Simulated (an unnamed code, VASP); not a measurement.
## Ba in VASP and in the unnamed code

```
Ba
1.0
     3.99965    0.00000    0.00000
     0.00000    3.99965    0.00000
     0.00000    0.00000    3.60554
Ba
1
Direct
  0.50000 0.50000 0.50000
```

Alike in both runs: task relaxation of cell and atoms; functional r2SCAN; k mesh 8 × 8 × 9; no spin polarisation.

|  | VASP | unnamed code |
| --- | --- | --- |
| version | VASP 6.6.1 | unnamed code |
| potentials or method | VASP PAW PBE potentials, release 64 (Ba_sv), cutoff 600 eV | plane waves, PAW |
| occupations | fermi-dirac, width 0.1 eV | fermi-dirac |
| valence electrons in the cell | 10 | 10 |

```tsv
	VASP	unnamed code	unnamed code less VASP
relaxed volume (Å³/atom)	60.47	59.66	-0.808
relaxed length of the cell vector where the two differ most in proportion (Å)	3.925	3.907	-0.0177
```

VASP's potentials were made for PBE, not for r2SCAN.

Neither program's run includes spin-orbit coupling.
